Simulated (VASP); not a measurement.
# Sr3Zn (Pm-3m) in VASP: notebook

Sr3Zn is run at these levels: r2SCAN, PBEsol, PBE, revPBE; tasks: single point.

Everything below comes from runs of VASP 6.6.1. Logs are shortened: lines on timing, memory, paths and dates and some standing lists are left out, and cuts for length are marked.

## (1) The cell of the first run

Symmetry: Pm-3m, No. 221, cubic system. Conventional cell: a = 5.480 Å, b = 5.480 Å, c = 5.480 Å, α = 90.00°, β = 90.00°, γ = 90.00°. Within 5.1 Å of Sr (site symmetry 4/mmm) lie 8 Sr at 3.87 Å and 4 Zn at 3.87 Å. Zn (site symmetry m-3m) has 12 Sr at 3.87 Å within 5.1 Å.

## (2) Single point, r2SCAN

POSCAR reads:

```
Sr3Zn
1.0
    5.4799420000      0.0000000000      0.0000000000
    0.0000000000      5.4799420000      0.0000000000
    0.0000000000      0.0000000000      5.4799420000
Sr Zn
3 1
Direct
    0.5000000000      0.0000000000      0.5000000000
    0.5000000000      0.5000000000      0.0000000000
    0.0000000000      0.5000000000      0.5000000000
    0.0000000000      0.0000000000      0.0000000000
```

INCAR.step1 reads:

```
SYSTEM = Sr3Zn
ALGO     = Normal         ! electronic algorithm
EDIFF    = 1E-5           ! SCF threshold, eV
ENCUT    = 550            ! plane-wave cutoff, eV
GGA      = PE             ! functional
GGA_COMPAT= .False.      
ISMEAR   = -1             ! smearing method
LASPH    = .True.         ! aspherical terms in the spheres
LCHARG   = .False.        ! write CHGCAR
LREAL    = .False.        ! projectors in reciprocal space
LWAVE    = .True.         ! write WAVECAR
NBANDS   = 29             ! bands
NELM     = 120            ! most SCF steps
PREC     = Accurate       ! precision mode
SIGMA    = 0.1            ! smearing width, eV
```

INCAR.step2 reads:

```
SYSTEM = Sr3Zn
ALGO     = Normal         ! electronic algorithm
EDIFF    = 1E-6           ! SCF threshold, eV
ENCUT    = 550            ! plane-wave cutoff, eV
GGA_COMPAT= .False.      
ISIF     = 2              ! what is computed and relaxed
ISMEAR   = -1             ! smearing method
ISTART   = 1            
LASPH    = .True.         ! aspherical terms in the spheres
LCHARG   = .False.        ! write CHGCAR
LMIXTAU  = .True.       
LREAL    = .False.        ! projectors in reciprocal space
LWAVE    = .False.        ! write WAVECAR
METAGGA  = R2SCAN         ! meta-GGA
NBANDS   = 29             ! bands
NELM     = 120            ! most SCF steps
PREC     = Accurate       ! precision mode
SIGMA    = 0.1            ! smearing width, eV
```

KPOINTS reads:

```
k-points
0
Gamma
  4 4 4
  0 0 0
```

Potentials or basis: VASP PAW PBE potentials, release 64 (Sr_sv, Zn).

On the command line:

```console
$ cat potpaw_PBE.64/Sr_sv/POTCAR potpaw_PBE.64/Zn/POTCAR > POTCAR
$ cp INCAR.step1 INCAR
$ mpirun -np 1 vasp_std > vasp.out
$ cp INCAR.step2 INCAR
$ mpirun -np 1 vasp_std > vasp.out
```

OUTCAR:

```text
SYSTEM = Sr3Zn
   EDIFF = 1E-6
   ENCUT = 550
   ISIF = 2
   ISMEAR = -1
   ISTART = 1
   LASPH = .True.
   LREAL = .False.
   METAGGA = R2SCAN
   NELM = 120
   PREC = Accurate

 ion  position               nearest neighbor table
   1  0.500  0.000  0.500-   2 3.87   3 3.87   4 3.87   2 3.87   4 3.87   2 3.87   3 3.87   2 3.87
                             3 3.87   4 3.87   4 3.87   3 3.87
   2  0.500  0.500  0.000-   1 3.87   3 3.87   4 3.87   1 3.87   3 3.87   1 3.87   4 3.87   1 3.87
                             3 3.87   4 3.87   3 3.87   4 3.87
   3  0.000  0.500  0.500-   1 3.87   2 3.87   4 3.87   2 3.87   4 3.87   1 3.87   4 3.87   4 3.87
                             1 3.87   2 3.87   2 3.87   1 3.87
   4  0.000  0.000  0.000-   1 3.87   2 3.87   3 3.87   1 3.87   3 3.87   2 3.87   3 3.87   3 3.87
                             1 3.87   2 3.87   1 3.87   2 3.87

  LATTYP: Found a simple cubic cell.
 ALAT       =     5.4799420000

  Lattice vectors:

 A1 = (   5.4799420000,   0.0000000000,   0.0000000000)
 A2 = (   0.0000000000,   5.4799420000,   0.0000000000)
 A3 = (   0.0000000000,   0.0000000000,   5.4799420000)

Analysis of symmetry for initial positions (statically):
=====================================================================
 Subroutine PRICEL returns:
 Original cell was already a primitive cell.

 Routine SETGRP: Setting up the symmetry group for a
 simple cubic supercell.

 Subroutine GETGRP returns: Found 48 space group operations
 (whereof 48 operations were pure point group operations)
 out of a pool of 48 trial point group operations.

The static configuration has the point symmetry O_h .

Analysis of symmetry for dynamics (positions and initial velocities):
=====================================================================
 Subroutine PRICEL returns:
 Original cell was already a primitive cell.

 Routine SETGRP: Setting up the symmetry group for a
 simple cubic supercell.

 Subroutine GETGRP returns: Found 48 space group operations
 (whereof 48 operations were pure point group operations)
 out of a pool of 48 trial point group operations.

The dynamic configuration has the point symmetry O_h .

 Subroutine INISYM returns: Found 48 space group operations
 (whereof 48 operations are pure point group operations),
 and found     1 'primitive' translations

----------------------------------------------------------------------------------------

                                     Primitive cell

  volume of cell :     164.5614

  direct lattice vectors                    reciprocal lattice vectors
     5.479942000  0.000000000  0.000000000     0.182483683  0.000000000  0.000000000
     0.000000000  5.479942000  0.000000000     0.000000000  0.182483683  0.000000000
     0.000000000  0.000000000  5.479942000     0.000000000  0.000000000  0.182483683

  length of vectors
     5.479942000  5.479942000  5.479942000     0.182483683  0.182483683  0.182483683

  position of ions in fractional coordinates (direct lattice)
     0.500000000  0.000000000  0.500000000
     0.500000000  0.500000000  0.000000000
     0.000000000  0.500000000  0.500000000
     0.000000000  0.000000000  0.000000000

  ion indices of the primitive-cell ions
   primitive index   ion index
                 1           1
                 2           2
                 3           3
                 4           4

----------------------------------------------------------------------------------------

 KPOINTS: k-points

Automatic generation of k-mesh.
 Grid dimensions read from file:
 generate k-points for:    4    4    4

 Generating k-lattice:

  Cartesian coordinates                     Fractional coordinates (reciprocal lattice)
     0.045620921  0.000000000  0.000000000     0.250000000  0.000000000  0.000000000
     0.000000000  0.045620921  0.000000000     0.000000000  0.250000000  0.000000000
     0.000000000  0.000000000  0.045620921     0.000000000  0.000000000  0.250000000

  Length of vectors
     0.045620921  0.045620921  0.045620921

  Shift w.r.t. Gamma in fractional coordinates (k-lattice)
     0.000000000  0.000000000  0.000000000

 Subroutine IBZKPT returns following result:
 ===========================================

 Found     10 irreducible k-points:

 Following reciprocal coordinates:
            Coordinates               Weight
  0.000000  0.000000  0.000000      1.000000
  0.250000  0.000000  0.000000      6.000000
  0.500000  0.000000  0.000000      3.000000
  0.250000  0.250000  0.000000     12.000000
  0.500000  0.250000  0.000000     12.000000
  0.500000  0.500000  0.000000      3.000000
  0.250000  0.250000  0.250000      8.000000
  0.500000  0.250000  0.250000     12.000000
  0.500000  0.500000  0.250000      6.000000
  0.500000  0.500000  0.500000      1.000000
   k-points           NKPTS =     10   k-points in BZ     NKDIM =     10   number of bands    NBANDS=     29
   number of dos      NEDOS =    301   number of ions     NIONS =      4
   total plane-waves  NPLWV =  74088
   dimension x,y,z NGX =    42 NGY =   42 NGZ =   42
   dimension x,y,z NGXF=    84 NGYF=   84 NGZF=   84
   ions per type =               3   1
   NGX,Y,Z   is equivalent  to a cutoff of  12.74, 12.74, 12.74 a.u.
   NGXF,Y,Z  is equivalent  to a cutoff of  25.48, 25.48, 25.48 a.u.
 SYSTEM =  Sr3Zn
   PREC   = accura    normal or accurate (medium, high low for compatibility)
   ISTART =      1    job   : 0-new  1-cont  2-samecut
   ICHARG =      0    charge: 1-file 2-atom 10-const
   ISPIN  =      1    spin polarized calculation?
   LNONCOLLINEAR =      F non collinear calculations
   LSORBIT =      F    spin-orbit coupling
   LASPH  =      T    aspherical Exc in radial PAW
   ENCUT  =  550.0 eV  40.42 Ry    6.36 a.u.  10.48 10.48 10.48*2*pi/ulx,y,z
   NELM   =    120;   NELMIN=  2; NELMDL=  0     # of ELM steps
   EDIFF  = 0.1E-05   stopping-criterion for ELM
   LREAL  =      F    real-space projection
   EDIFFG = 0.1E-04   stopping-criterion for IOM
   NSW    =      0    number of steps for IOM
   IBRION =     -1    ionic relax: 0-MD 1-quasi-New 2-CG
   NFREE  =      0    steps in history (QN), initial steepest desc. (CG)
   ISIF   =      2    stress and relaxation
   ISYM   =      2    0-nonsym 1-usesym 2-fastsym
   POTIM  = 0.5000    time-step for ionic-motion
   TEBEG  =    0.0;   TEEND  =   0.0 temperature during run
   PSTRESS=    0.0 pullay stress
   NELECT =      42.0000    total number of electrons
   NUPDOWN=      -1.0000    fix difference up-down
   EMIN   =  10.00;   EMAX   =-10.00  energy-range for DOS
   EFERMI =   0.00;   METHOD = LEGACY
   ISMEAR =    -1;   SIGMA  =   0.10  broadening in eV -4-tet -1-fermi 0-gaus
   EFERMI_NEDOS =   21; number of points for ismear=-14 and -15
   IALGO  =     38    algorithm
   IMIX   =      4    mixing-type and parameters
     AMIX     =   0.40;   BMIX     =  1.00
     AMIX_MAG =   1.60;   BMIX_MAG =  1.00
  volume/ion in A,a.u.               =      41.14       277.63
  Fermi-wavevector in a.u.,A,eV,Ry     =   1.038441  1.962370 14.671984  1.078360
  Thomas-Fermi vector in A             =   2.172926
   LORBIT       =      0    0 simple, 1 ext, 2 COOP (PROOUT), +10 PAW based schemes
   METAGGA = R2SCAN    functional components
   LHFCALC =     F    Hartree Fock is set to
   AEXX    =    0.0000 exact exchange contribution
   IVDW    =     0    specifies the selected vdW correction
   LEPSILON=     F    determine dielectric tensor
   LRPA    =     F    only Hartree local field effects (RPA)
 non-spin polarized calculation
  energy-cutoff  :      550.00
  volume of cell :      164.56
 maximum number of plane-waves:      4842
 NGX is ok and might be reduce to    42

 number of electron      41.9999978 magnetization

 Free energy of the ion-electron system (eV)
  ---------------------------------------------------
  ext. energy  EPLUGINS =         0.00000000
  ---------------------------------------------------
  free energy    TOTEN  =       -53.87746625 eV

  energy without entropy =      -53.74140060  energy(sigma->0) =      -53.80943343

 E-fermi :   1.8532     XC(G=0):  -8.5524

 val. band max:        1.8229623097   @ k =   0.5000   0.2500   0.2500
 cond. band min:       1.8712798323   @ k =   0.5000   0.5000   0.2500
 fundamental gap:      0.0483175226
 Fermi energy:         1.8531941577

 k-point     1 :       0.0000    0.0000    0.0000
  band No.  band energies     occupation
      1     -35.9683      2.00000
      2     -35.9165      2.00000
      3     -35.9165      2.00000
      4     -17.5024      2.00000
      5     -17.5024      2.00000
      6     -17.5024      2.00000
[... 21 lines left out ...]
     28       4.9720      0.00000
     29       5.9434      0.00000

 k-point     2 :       0.2500    0.0000    0.0000
  band No.  band energies     occupation
      1     -35.9617      2.00000
      2     -35.9230      2.00000
      3     -35.9164      2.00000
      4     -17.4758      2.00000
      5     -17.4758      2.00000
      6     -17.4601      2.00000
[... 21 lines left out ...]
     28       4.7895      0.00000
     29       5.4458      0.00000

 k-point     3 :       0.5000    0.0000    0.0000
  band No.  band energies     occupation
      1     -35.9510      2.00000
      2     -35.9337      2.00000
      3     -35.9163      2.00000
      4     -17.4398      2.00000
      5     -17.4398      2.00000
      6     -17.3610      2.00000
[... 21 lines left out ...]
     28       4.6404      0.00000
     29       4.9435      0.00000

 k-point     4 :       0.2500    0.2500    0.0000
  band No.  band energies     occupation
      1     -35.9558      2.00000
      2     -35.9250      2.00000
      3     -35.9201      2.00000
      4     -17.4945      2.00000
      5     -17.4475      2.00000
      6     -17.3977      2.00000
[... 149 lines left out ...]
     28       5.1298      0.00000
     29       5.4404      0.00000

 k-point     9 :       0.5000    0.5000    0.2500
  band No.  band energies     occupation
      1     -35.9335      2.00000
      2     -35.9335      2.00000
      3     -35.9335      2.00000
      4     -17.5761      2.00000
      5     -17.4701      2.00000
      6     -17.4265      2.00000
[... 21 lines left out ...]
     28       5.0363      0.00000
     29       5.1727      0.00000

 k-point    10 :       0.5000    0.5000    0.5000
  band No.  band energies     occupation
      1     -35.9334      2.00000
      2     -35.9334      2.00000
      3     -35.9334      2.00000
      4     -17.6319      2.00000
      5     -17.4692      2.00000
      6     -17.4692      2.00000
[... 21 lines left out ...]
     28       4.7265      0.00000
     29       5.4500      0.00000

------------------------ aborting loop because EDIFF is reached ----------------------------------------

  FORCE on cell =-STRESS in cart. coord.  units (eV):
  Direction    XX          YY          ZZ          XY          YZ          ZX
  --------------------------------------------------------------------------------------
  -------------------------------------------------------------------------------------
  Total       -0.1981700     -0.1981700     -0.1981700     -0.0000000     -0.0000000      0.0000000
  in kB       -1.9293922     -1.9293922     -1.9293922     -0.0000000     -0.0000000      0.0000000
  external PRESSURE =      -1.9293922 kB  Pullay stress =       0.0000000 kB

 VOLUME and BASIS-vectors are now :
 -----------------------------------------------------------------------------
  energy-cutoff  :      550.00
  volume of cell :      164.56
      direct lattice vectors                 reciprocal lattice vectors
     5.479942000  0.000000000  0.000000000     0.182483683  0.000000000  0.000000000
     0.000000000  5.479942000  0.000000000     0.000000000  0.182483683  0.000000000
     0.000000000  0.000000000  5.479942000     0.000000000  0.000000000  0.182483683

 POSITION                                       TOTAL-FORCE (eV/Angst)
 -----------------------------------------------------------------------------------
      2.73997      0.00000      2.73997         0.000000      0.000000      0.000000
      2.73997      2.73997      0.00000         0.000000      0.000000      0.000000
      0.00000      2.73997      2.73997         0.000000      0.000000      0.000000
      0.00000      0.00000      0.00000         0.000000      0.000000      0.000000
 -----------------------------------------------------------------------------------
    total drift:                                0.000000     -0.000000     -0.000000

  FREE ENERGIE OF THE ION-ELECTRON SYSTEM (eV)
  ---------------------------------------------------
  free  energy   TOTEN  =       -53.8774662534 eV

  energy  without entropy=      -53.7414006010  energy(sigma->0) =      -53.80943343
```

It took 2.3 min on 1 thread of Intel Xeon (Emerald Rapids), shared host; peak memory 0.3 GiB.

What came out:

```yaml
Free_energy: -53.8775 eV
Pressure: -0.2 GPa
Band_gap_on_the_k_mesh: zero (bands 21 and 22 overlap by 0.69 eV)
```

Levels at points of the mesh, in eV from the Fermi level:
```csv
k point,band 17,band 18,band 19,band 20,band 21,band 22,band 23,band 24,band 25,band 26
"(0.00, 0.00, 0.00)",-6.97,-5.00,-1.80,0.26,0.26,0.98,0.98,0.98,1.08,1.08
"(0.50, 0.00, 0.00)",-6.96,-4.10,-2.61,-0.37,0.31,0.31,1.33,1.38,1.86,1.86
"(0.50, 0.50, 0.00)",-6.95,-3.65,-1.49,-1.49,-0.82,0.24,1.30,1.50,1.50,2.25
"(0.50, 0.50, 0.50)",-6.95,-3.69,-0.43,-0.43,-0.43,-0.16,-0.16,-0.16,0.64,2.87
```

Caveat: the PAW data sets were made with another functional, which shifts forces and pressure a little.

(Part 1 of 2 ends here.)

The gap in the log of VASP goes by the Fermi energy; the results here count the filled bands.